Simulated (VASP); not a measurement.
# LaSi15C15 (a cell with a defect) in VASP: further runs

The runs below take LaSi15C15 (a cell with a defect) through single point, with PBE.

Program: VASP 6.6.1. These are calculated values, not measurements. Logs are shortened: lines on timing, memory, paths and dates and some standing lists are left out, and cuts for length are marked.

## (1) The cell of the first run

The cell holds a defect, 31 atoms: a = 6.188 Å, b = 6.188 Å, c = 10.129 Å, α = 90.00°, β = 90.00°, γ = 120.00°.

## (2) Single point, PBE, collinear spin

Contents of INCAR:

```
PREC     = Accurate       # precision mode
ENCUT    = 520            # plane-wave cutoff, eV
EDIFF    = 1E-6           # SCF threshold, eV
ISMEAR   = -1             # smearing method
SIGMA    = 0.01           # smearing width, eV
LREAL    = Auto         
LASPH    = T              # aspherical terms in the spheres
NELM     = 200            # most SCF steps
ALGO     = Normal         # electronic algorithm
ISIF     = 2              # what is computed and relaxed
LWAVE    = F              # write WAVECAR
LCHARG   = T              # write CHGCAR
ISPIN    = 2              # spin polarisation
MAGMOM   = 0 0.01 0 0 0 0 0 0 0.02 0 0 0 0.06 0 0.01 0.05 0 0 0 0 0 0.01 0 0 0.04 0.02 0 0 0.02 0.09 0.01 # initial moments
LORBIT   = 11             # projections on sites
NUPDOWN  = 1.0            # fixed moment
LMAXMIX  = 6              # l up to which the mixer works
GGA      = PE             # functional
LELF     = T              # ELF
LVHAR    = T            
NBANDS   = 90             # bands
GGA_COMPAT= F
```

Contents of KPOINTS:

```
Automatic mesh
0
Gamma
  1 1 1
```

Contents of POSCAR:

```
LaSi15C15
1.0
    6.1879230300      0.0000000600      0.0000000000
   -3.0939615600      5.3588985100      0.0000000000
    0.0000000000      0.0000000000     10.1287833600
Si La C
15 1 15
Direct
    0.3220289809      0.1720601685      0.9364483041
   -0.0101817626     -0.0134410083      0.7012923218
   -0.0120347267      0.0017298332      0.1828871182
    0.3265875022      0.6683102831      0.9395905374
    0.1641192824      0.7889705286      0.4355282212
    0.0036323646      0.4934504721      0.6944811386
   -0.0054583789      0.4915293685      0.1861346949
    0.8207234858      0.1636761639      0.9407677765
    0.7052843397      0.3587365863      0.4349903481
    0.4943177972      0.0012761896      0.6884558344
    0.4843413493      0.0047405210      0.1852457431
    0.8284555850      0.6636266658      0.9416296766
    0.6756694963      0.8748120441      0.4194591639
    0.5271269196      0.5225956347      0.6927448984
    0.4892321539      0.5019270221      0.1826151211
    0.2308715188      0.2853707685      0.4660082887
    0.3321940630      0.1780979763      0.7429129178
    0.1623965644      0.3271952225      0.2222675636
   -0.0119714674     -0.0050988089     -0.0039969262
    0.3390065547      0.6702369849      0.7486606960
    0.1501350288      0.8248790274      0.2512514000
    0.0062600907      0.4861314307      0.5117353996
   -0.0075448220      0.4981908121     -0.0008963564
    0.8233878995      0.1572895902      0.7524710253
    0.6613177321      0.3376419533      0.2494091255
    0.4851353037      0.0208544668      0.4992365638
    0.4837197255      0.0038405226     -0.0036811924
    0.8453098765      0.6602252203      0.7591906872
    0.6507363165      0.8407151120      0.2335633922
    0.6394778983      0.6033633508      0.4979300890
    0.4965942654      0.5044581391     -0.0046297762
```

Potentials or basis: VASP PAW PBE potentials, release 64 (Si, La, C).

On the command line:

```sh
$ cat potpaw_PBE.64/Si/POTCAR potpaw_PBE.64/La/POTCAR potpaw_PBE.64/C/POTCAR > POTCAR
$ mpirun -np 1 vasp_gam > vasp.out
```

OUTCAR:

```text
PREC = Accurate
   ENCUT = 520
   EDIFF = 1E-6
   ISMEAR = -1
   LREAL = Auto
   LASPH = T
   NELM = 200
   ISIF = 2
   ISPIN = 2
   LORBIT = 11
   NUPDOWN = 1.0
   GGA = PE

 ion  position               nearest neighbor table
   1  0.322  0.172  0.936-  27 1.87  31 1.88  19 1.89  17 1.96   2 2.98  15 3.06   4 3.06   3 3.07
                             8 3.08  11 3.08  12 3.09  12 3.10  14 3.11   8 3.11  10 3.11   4 3.13
   2  0.990  0.987  0.701-  28 1.85  24 1.88  17 1.89  14 2.87  16 2.93   1 2.98  12 2.99   8 3.05
                            10 3.08   6 3.10   6 3.10  10 3.12
   3  0.988  0.002  0.183-  18 1.79  29 1.88  19 1.89  21 1.94  13 2.93   7 3.01   8 3.02  12 3.04
                            11 3.06   1 3.07  15 3.09  15 3.10  11 3.13  16 3.31
   4  0.327  0.668  0.940-  31 1.88  27 1.89  23 1.89  20 1.94   6 3.03  15 3.03   1 3.06   8 3.06
                             7 3.07  12 3.07  11 3.07  10 3.11  14 3.12  12 3.12   8 3.13   1 3.13
   5  0.164  0.789  0.436-  22 1.80  21 1.89  26 1.89   9 2.76  16 2.90  13 2.94   7 2.99   6 3.06
                            11 3.08  10 3.13  16 3.36
   6  0.004  0.493  0.694-  22 1.85  28 1.86  20 1.88  24 1.90   4 3.03  14 3.04   8 3.06   5 3.06
                             9 3.08  10 3.09   2 3.10   2 3.10  10 3.10  12 3.11  16 3.29
   7  0.995  0.492  0.186-  18 1.82  23 1.90  25 1.90  21 1.91   9 2.96   5 2.99   3 3.01  15 3.03
                             8 3.04   4 3.07  12 3.07  11 3.09  11 3.11
   8  0.821  0.164  0.941-  19 1.89  23 1.89  27 1.89  24 1.91   3 3.02   7 3.04   2 3.05   6 3.06
                             4 3.06  11 3.06  12 3.07   1 3.08  10 3.10   1 3.11  12 3.12   4 3.13
   9  0.705  0.359  0.435-  22 1.80  30 1.87  25 1.89  26 1.95  16 2.75   5 2.76  13 2.91   7 2.96
                             6 3.08
  10  0.494  0.001  0.688-  20 1.88  24 1.88  17 1.90  26 1.92  14 3.07   2 3.08   6 3.09   8 3.10
                             6 3.10   4 3.11   1 3.11   2 3.12   5 3.13  14 3.13
  11  0.484  0.005  0.185-  29 1.84  25 1.90  21 1.91  27 1.91  13 2.94  15 3.06   3 3.06   8 3.06
                             4 3.07   1 3.08   5 3.08   7 3.09   7 3.11   3 3.13  15 3.13
  12  0.828  0.664  0.942-  28 1.85  23 1.86  19 1.86  31 1.86   2 2.99  14 2.99   3 3.04  15 3.04
                             4 3.07   7 3.07   8 3.07   1 3.09   1 3.10   6 3.11   8 3.12   4 3.12
  13  0.676  0.875  0.419-  30 1.77  29 1.89  26 1.98   9 2.91   3 2.93  11 2.94   5 2.94  15 3.12
                            16 3.12  16 3.33
  14  0.527  0.523  0.693-  28 1.84  20 1.89  17 1.92  30 2.07  16 2.85   2 2.87  12 2.99   6 3.04
                            10 3.07   1 3.11   4 3.12  10 3.13
  15  0.489  0.502  0.183-  18 1.80  29 1.89  31 1.90  25 1.93   4 3.03   7 3.03  12 3.04   1 3.06
                            11 3.06   3 3.09   3 3.10  13 3.12  11 3.13  16 3.23
  16  0.231  0.285  0.466-  30 2.32  22 2.33  18 2.54   9 2.75  26 2.80  14 2.85   5 2.90   2 2.93
                            13 3.12  15 3.23   6 3.29   3 3.31  13 3.33   5 3.36
  17  0.332  0.178  0.743-   2 1.89  10 1.90  14 1.92   1 1.96
  18  0.162  0.327  0.222-   3 1.79  15 1.80   7 1.82  16 2.54
  19  0.988  0.995  0.996-  12 1.86   8 1.89   1 1.89   3 1.89
  20  0.339  0.670  0.749-  10 1.88   6 1.88  14 1.89   4 1.94
  21  0.150  0.825  0.251-   5 1.89   7 1.91  11 1.91   3 1.94
  22  0.006  0.486  0.512-   9 1.80   5 1.80   6 1.85  16 2.33
  23  0.992  0.498  0.999-  12 1.86   8 1.89   4 1.89   7 1.90
  24  0.823  0.157  0.752-  10 1.88   2 1.88   6 1.90   8 1.91
  25  0.661  0.338  0.249-   9 1.89   7 1.90  11 1.90  15 1.93
  26  0.485  0.021  0.499-   5 1.89  10 1.92   9 1.95  13 1.98  16 2.80
  27  0.484  0.004  0.996-   1 1.87   4 1.89   8 1.89  11 1.91
  28  0.845  0.660  0.759-  14 1.84   2 1.85  12 1.85   6 1.86
  29  0.651  0.841  0.234-  11 1.84   3 1.88  15 1.89  13 1.89
  30  0.639  0.603  0.498-  13 1.77   9 1.87  14 2.07  16 2.32
  31  0.497  0.504  0.995-  12 1.86   4 1.88   1 1.88  15 1.90

  LATTYP: Found a hexagonal cell.
 ALAT       =     6.1879230300
 C/A-ratio  =     1.6368631786

  Lattice vectors:

 A1 = (   6.1879230300,   0.0000000600,   0.0000000000)
 A2 = (  -3.0939615600,   5.3588985100,   0.0000000000)
 A3 = (   0.0000000000,   0.0000000000,  10.1287833600)

Analysis of symmetry for initial positions (statically):
=====================================================================
 Subroutine PRICEL returns:
 Original cell was already a primitive cell.

 Routine SETGRP: Setting up the symmetry group for a
 hexagonal supercell.

 Subroutine GETGRP returns: Found  1 space group operations
 (whereof  1 operations were pure point group operations)
 out of a pool of 24 trial point group operations.

The static configuration has the point symmetry C_1 .

Analysis of symmetry for dynamics (positions and initial velocities):
=====================================================================
 Subroutine PRICEL returns:
 Original cell was already a primitive cell.

 Routine SETGRP: Setting up the symmetry group for a
 hexagonal supercell.

[... 154 lines left out ...]
   EDIFFG = 0.1E-04   stopping-criterion for IOM
   NSW    =      0    number of steps for IOM
   IBRION =     -1    ionic relax: 0-MD 1-quasi-New 2-CG
   NFREE  =      0    steps in history (QN), initial steepest desc. (CG)
   ISIF   =      2    stress and relaxation
   ISYM   =      2    0-nonsym 1-usesym 2-fastsym
   POTIM  = 0.5000    time-step for ionic-motion
   TEBEG  =    0.0;   TEEND  =   0.0 temperature during run
   PSTRESS=    0.0 pullay stress
   NELECT =     131.0000    total number of electrons
   NUPDOWN=       1.0000    fix difference up-down
   EMIN   =  10.00;   EMAX   =-10.00  energy-range for DOS
   EFERMI =   0.00;   METHOD = LEGACY
   ISMEAR =    -1;   SIGMA  =   0.01  broadening in eV -4-tet -1-fermi 0-gaus
   EFERMI_NEDOS =   21; number of points for ismear=-14 and -15
   IALGO  =     38    algorithm
   IMIX   =      4    mixing-type and parameters
     AMIX     =   0.40;   BMIX     =  1.00
     AMIX_MAG =   1.60;   BMIX_MAG =  1.00
  volume/ion in A,a.u.               =      10.83        73.12
  Fermi-wavevector in a.u.,A,eV,Ry     =   1.196114  2.260328 19.465712  1.430689
  Thomas-Fermi vector in A             =   2.332063
   LORBIT       =     11    0 simple, 1 ext, 2 COOP (PROOUT), +10 PAW based schemes
   GGA     = PE    functional components
   LHFCALC =     F    Hartree Fock is set to
   AEXX    =    0.0000 exact exchange contribution
   IVDW    =     0    specifies the selected vdW correction
   LEPSILON=     F    determine dielectric tensor
   LRPA    =     F    only Hartree local field effects (RPA)
 spin polarized calculation
  energy-cutoff  :      520.00
  volume of cell :      335.88
 maximum number of plane-waves:      4519
 NGX is ok and might be reduce to    48
   NGX = 23   NGY = 23   NGZ = 37

 number of electron     131.0000000 magnetization       0.9999900

 Free energy of the ion-electron system (eV)
  ---------------------------------------------------
  ext. energy  EPLUGINS =         0.00000000
  ---------------------------------------------------
  free energy    TOTEN  =      -208.22659056 eV

  energy without entropy =     -208.22659056  energy(sigma->0) =     -208.22659056

 E-fermi :   9.2763     XC(G=0): -11.3034

 val. band max:        9.5707597026   @ k =   0.0000   0.0000   0.0000
 cond. band min:      10.0301814513   @ k =   0.0000   0.0000   0.0000
 fundamental gap:      0.4594217487
 Fermi energy:         9.8101159825

 spin component 1

 k-point     1 :       0.0000    0.0000    0.0000
  band No.  band energies     occupation
      1     -21.7893      1.00000
      2      -6.9642      1.00000
      3      -6.7483      1.00000
      4      -6.7260      1.00000
      5      -6.4229      1.00000
      6      -5.3962      1.00000
[... 69 lines left out ...]
     76      12.2781      0.00000
     77      12.6264      0.00000
 Fermi energy:         9.2763161656

 spin component 2

 k-point     1 :       0.0000    0.0000    0.0000
  band No.  band energies     occupation
      1     -21.7417      1.00000
      2      -6.9285      1.00000
      3      -6.7075      1.00000
      4      -6.6667      1.00000
      5      -6.3350      1.00000
      6      -5.3644      1.00000
[... 69 lines left out ...]
     76      12.3323      0.00000
     77      12.6694      0.00000
 [bands above 77 left out]

------------------------ aborting loop because EDIFF is reached ----------------------------------------

  FORCE on cell =-STRESS in cart. coord.  units (eV):
  Direction    XX          YY          ZZ          XY          YZ          ZX
  --------------------------------------------------------------------------------------
  -------------------------------------------------------------------------------------
  Total       28.1349496     34.1291689      6.4494261      7.5283952      2.1527651      4.0483700
  in kB      134.2081855    162.8015651     30.7647886     35.9116428     10.2690319     19.3113687
  external PRESSURE =     109.2581797 kB  Pullay stress =       0.0000000 kB

 VOLUME and BASIS-vectors are now :
 -----------------------------------------------------------------------------
  energy-cutoff  :      520.00
  volume of cell :      335.88
      direct lattice vectors                 reciprocal lattice vectors
     6.187923030  0.000000060  0.000000000     0.161605112  0.093302757  0.000000000
    -3.093961560  5.358898510  0.000000000    -0.000000002  0.186605511  0.000000000
     0.000000000  0.000000000 10.128783360     0.000000000  0.000000000  0.098728541

 POSITION                                       TOTAL-FORCE (eV/Angst)
 -----------------------------------------------------------------------------------
      1.46034      0.92205      9.48508         0.061846      0.038121     -0.050363
      3.07254      5.28687      7.10324         0.041280      0.133504     -0.156926
      6.10810      0.00927      1.85242         0.018079      0.050711     -0.011665
     -0.04683      3.58141      9.51691         0.044611      0.020700     -0.060293
     -1.42549      4.22801      4.41137         0.410137      0.187104      0.047958
     -1.50424      2.64435      7.03425         0.016568      0.075603     -0.032928
[... 23 lines left out ...]
      2.09026      3.23336      5.04343        -1.665289     -1.577283      0.864791
      1.51211      2.70334     10.08189         0.036522      0.033457     -0.084895
 -----------------------------------------------------------------------------------
    total drift:                               -0.015313     -0.013983      0.020642

  FREE ENERGIE OF THE ION-ELECTRON SYSTEM (eV)
  ---------------------------------------------------
  free  energy   TOTEN  =      -208.2265905562 eV

  energy  without entropy=     -208.2265905562  energy(sigma->0) =     -208.22659056

 total charge

# of ion       s       p       d       f       tot
--------------------------------------------------
    1        0.672   0.974   0.000   0.000   1.646
    2        0.696   0.966   0.000   0.000   1.662
    3        0.664   0.990   0.000   0.000   1.654
    4        0.666   0.978   0.000   0.000   1.645
    5        0.720   0.951   0.000   0.000   1.671
    6        0.660   0.994   0.000   0.000   1.654
[... 23 lines left out ...]
   30        0.833   1.678   0.000   0.000   2.512
   31        0.790   1.802   0.000   0.000   2.592
--------------------------------------------------
tot         24.228  46.908   1.054   0.277  72.468

 magnetization (x)

# of ion       s       p       d       f       tot
--------------------------------------------------
    1       -0.001   0.001   0.000   0.000   0.000
    2        0.023   0.092   0.000   0.000   0.115
    3        0.000  -0.001   0.000   0.000  -0.001
    4       -0.000  -0.000   0.000   0.000  -0.001
    5       -0.001   0.000   0.000   0.000  -0.001
    6        0.000  -0.000   0.000   0.000   0.000
[... 23 lines left out ...]
   30        0.000   0.011   0.000   0.000   0.012
   31        0.001   0.021   0.000   0.000   0.022
--------------------------------------------------
tot          0.059   0.315   0.089   0.022   0.486
```

It took 3.6 min on 1 thread of Intel Xeon 8481C, shared host; peak memory 0.58 GiB.

Results:

```yaml
Free_energy: -208.2266 eV
Pressure: 10.9 GPa
Largest_force: 2.451 eV/Å
Net_moment: 1.00 μB per cell
Site_moments: Si +0.00, +0.12, -0.00, +0.01, +0.04 (each value once); La +0.11; C +0.03, +0.00, -0.00, +0.01, +0.02 (each value once) μB
Valence_electrons_inside_the_program's_atomic_spheres: Si 1.65, 1.66, 1.67, 1.68, 1.64, 1.70, 1.63 (each value once); La 9.05; C 2.53, 2.62, 2.59, 2.57, 2.61, 2.55, 2.48, 2.64, 2.51 (each value once)
```

Forces in eV/Å, atoms in the order of the input:
```
Si   0.062  0.038 -0.050
Si   0.041  0.134 -0.157
Si   0.018  0.051 -0.012
Si   0.045  0.021 -0.060
Si   0.410  0.187  0.048
Si   0.017  0.076 -0.033
Si   0.031  0.007  0.007
Si   0.032  0.020 -0.008
Si  -0.023 -0.142 -0.087
Si   0.014  0.097 -0.052
Si   0.118 -0.015  0.085
Si   0.047  0.060 -0.011
Si   0.167 -0.496  0.331
Si   0.153  0.336 -0.259
Si   0.041  0.035 -0.011
La   0.014  0.273 -0.015
C    0.095  0.221 -0.176
C    0.021  0.051 -0.021
C    0.057  0.027 -0.061
C    0.023  0.072 -0.144
C   -0.012  0.016  0.061
C   -0.274  0.160 -0.119
C    0.051  0.049 -0.006
C    0.003  0.063 -0.015
C    0.035  0.025 -0.081
C    0.085  0.098 -0.076
C    0.044 -0.022  0.047
C    0.130  0.136 -0.007
C    0.183 -0.032  0.104
C   -1.665 -1.577  0.865
C    0.037  0.033 -0.085
```

Stress tensor (GPa, compression positive):
```
13.42  3.59  1.93
 3.59 16.28  1.03
 1.93  1.03  3.08
```

Caveat: the k points lie up to 1.17 Å⁻¹ apart, too coarse for converged energies, forces and pressures; spin-orbit coupling is left out, which moves the levels of the heavy elements; the total moment is fixed, so each spin has its own Fermi level and the state may be an excited one.

[end of part 1 of 2]
